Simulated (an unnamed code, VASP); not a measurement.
## GdN in VASP and in the unnamed code

The input INCAR:

```
SYSTEM = GdN
PREC     = Accurate       ! precision mode
ENCUT    = 600            ! plane-wave cutoff, eV
EDIFF    = 1E-6           ! SCF threshold, eV
ISMEAR   = -1             ! smearing method
SIGMA    = 0.1            ! smearing width, eV
LREAL    = .FALSE.        ! projectors in reciprocal space
LASPH    = .TRUE.         ! aspherical terms in the spheres
NELM     = 200            ! most SCF steps
ALGO     = Normal         ! electronic algorithm
ISIF     = 2              ! what is computed and relaxed
LWAVE    = .FALSE.        ! write WAVECAR
LCHARG   = .FALSE.        ! write CHGCAR
ISPIN    = 2              ! spin polarisation
MAGMOM   = 7 7 0 0        ! initial moments
LORBIT   = 11             ! projections on sites
LMAXMIX  = 6              ! l up to which the mixer works
LDAU     = .TRUE.         ! DFT+U
LDAUTYPE = 2            
LDAUL    = 3 -1           ! shell
LDAUU    = 7.1 0          ! U, eV
LDAUJ    = 0 0          
LDAUPRINT= 1            
GGA      = PE             ! functional
NBANDS   = 35             ! bands
GGA_COMPAT= .FALSE.
```

File KPOINTS:

```
Automatic mesh
0
G
  7 7 5
  0 0 0
```

Contents of POSCAR:

```
GdN
1.0
    2.4771306700      2.4771306700      0.0000000000
   -2.4771306700      2.4771306700      0.0000000000
    0.0000000000      0.0000000000      4.9542613400
Gd N
2 2
Direct
    0.0000000000      0.0000000000      0.0000000000
    0.5000000000      0.5000000000      0.5000000000
    0.0000000000      0.0000000000      0.5000000000
    0.5000000000      0.5000000000      0.0000000000
```

Input for the unnamed code:

```yaml
crystal:
  lattice:
    - [2.47713067, 2.47713067, 0.0]
    - [-2.47713067, 2.47713067, 0.0]
    - [0.0, 0.0, 4.95426134]
  atoms:
    - { symbol: Gd, position: [0.0, 0.0, 0.0], spin: 7.0 }
    - { symbol: Gd, position: [0.5, 0.5, 0.5], spin: 7.0 }
    - { symbol: "N", position: [0.0, 0.0, 0.5] }
    - { symbol: "N", position: [0.5, 0.5, 0.0] }
kpoints:
  mp_grid: { grid: [7, 7, 5], shift: [0, 0, 0] }
  band_path:
    path:
      - [0.0, 0.0, 0.0]
      - [0.5, 0.5, 0.0]
      - [0.625, 0.375, 0.25]
      - [0.75, 0.0, 0.0]
      - [0.0, 0.0, 0.0]
      - [0.5, 0.0, 0.5]
      - [0.75, 0.25, 0.0]
      - [0.5, 0.5, 0.0]
    npoints: 8
magnetization:
  spin_polarized: true
scf:
  occupations: { method: fermi_dirac }
  lower_state_search: "off"
  max_iter: 200
hamiltonian:
  pseudopotentials: { kind: paw }
  xc: pbe
  hubbard:
    projectors: all-electron-ortho-atomic
    sites: [{ species: Gd, l: f, u_eff: 7.1 }]
basis:
  ecutwfc: 420
  fft_grid_basis: typed
output:
  forces: true
  stress: true
  eigenvalues: true
  bader: true
  populations: true
  elf: true
  write_potential: true
  volumetric_format: npy
  dos:
    e_range: [-12, 8]
    de: 0.05
    projected: { site_lists: { Gd: [Gd], "N": ["N"] } }
checkpoint:
  read: saved_state
```

Alike in both runs: task single point; functional PBE; k mesh 7 × 7 × 5; collinear spin; Hubbard terms Gd f U = 7.1 eV.

|  | VASP | unnamed code |
| --- | --- | --- |
| version | VASP 6.6.1 | unnamed code |
| potentials or method | VASP PAW PBE potentials, release 64 (Gd, N) | PAW plane waves |
| plane-wave cutoff (eV) | 600 | 420 |
| occupations | fermi-dirac, width 0.1 eV | fermi-dirac |
| valence electrons in the cell | 46 | 46 |

|  | VASP | unnamed code | unnamed code less VASP |
| --- | --- | --- | --- |
| pressure (GPa) | 5.1 | 4.8 | -0.29 |
| traceless stress, the component that is largest in VASP (GPa) | -0.10 | -0.10 | -0.008 |
| net moment per atom (μB) | 3.50 | 3.50 | -0.001 |
| size of the moment on the site where the two differ most (μB) | 6.88 | 6.93 | +0.055 |

Site moments also hang on the region over which each program counts them. The programs project onto different local orbitals, so the same U acts differently, and such runs can settle in different states. The unnamed code's warnings: filled band counts differ across k points, stability check not made.

Spin-orbit coupling is off throughout.
